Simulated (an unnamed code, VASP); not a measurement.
## Sr: VASP beside the unnamed code

```
CELL_PARAMETERS angstrom
-2.42500 2.42500 2.46137
2.42500 -2.42500 2.46137
2.42500 2.42500 -2.46137
ATOMIC_POSITIONS crystal
Sr 0.00000 0.00000 0.00000
```

Change from the starting cell: strain +0.000 along x and y, +0.015 along z, atoms carried along.

Alike in both runs: task single point; functional LDA; k mesh 14 × 14 × 14; occupations gaussian, width 0.15 eV; no spin polarisation.

```csv
,VASP,unnamed code
version,VASP 6.6.1,unnamed code
potentials or method,"VASP PAW LDA potentials, release 64 (Sr_sv)","scalar-relativistic, plane waves, PAW"
plane-wave cutoff (eV),520,420
valence electrons in the cell,10,10
```

|  | VASP | unnamed code | unnamed code less VASP |
| --- | --- | --- | --- |
| gap on the k mesh at the Fermi level (eV) | none | none | - |
| pressure (GPa) | -1.9 | -1.9 | +0.01 |

LDA's correlation is that of Perdew and Zunger in VASP and of Perdew and Wang (1992) in the unnamed code. A gap of «none» marks a metal or a gap that the smearing closes.
